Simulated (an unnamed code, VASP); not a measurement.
One calculation of CsSnI3, two programs

```
CELL_PARAMETERS angstrom
6.28317 0.00000 0.00000
0.00000 6.28317 0.00000
0.00000 0.00000 6.28317
ATOMIC_POSITIONS crystal
Cs 0.00000 0.00000 0.00000
Sn 0.50000 0.50000 0.50000
I 0.00000 0.50000 0.50000
I 0.50000 0.00000 0.50000
I 0.50000 0.50000 0.00000
```

Alike in both runs: task relaxation of cell and atoms; functional PBEsol; k mesh 6 × 6 × 6; occupations gaussian, width 0.02 eV; no spin polarisation.

```csv
,VASP,unnamed code
version,VASP 6.6.1,unnamed code
potentials or method,"VASP PAW PBE potentials, release 64 (Cs_sv, Sn_d, I)","scalar-relativistic, plane waves, PAW"
plane-wave cutoff (eV),600,420
valence electrons in the cell,44,74
```

|  | VASP | unnamed code | unnamed code less VASP |
| --- | --- | --- | --- |
| gap on the k mesh at the Fermi level, each at its own relaxed structure (eV) | 0.11 | 0.11 | +0.006 |
| relaxed volume (Å³/atom) | 46.25 | 46.22 | -0.031 |
| relaxed length of the cell vector where the two differ most in proportion (Å) | 6.138 | 6.137 | -0.0014 |

VASP's potentials were made for PBE, not for PBEsol. VASP's potentials hold 44 valence electrons a cell and the unnamed code's 74, so a difference there can come from the potentials and not from the codes.

Neither program's run includes spin-orbit coupling.

Cost of the runs:

|  | VASP | unnamed code |
| --- | --- | --- |
| wall time | not given | 38 s |
| run on | 1 core | 2 threads |
| processor | Intel Xeon Platinum 8375C (Ice Lake) | Arm Neoverse V1 |
| launch command | `mpirun -np 1 vasp_std > vasp.out` | `dft run input.yaml --threads 2 --pin off --max-ram 5120MiB --backend cpu --events-out ev --progress --plain --runs-dir out` |

Each run was timed once on a shared host, so it is rough. The unnamed code's time covers its whole relaxation, of 5 steps. The unnamed code was a development build. These times show the scale of the cost.
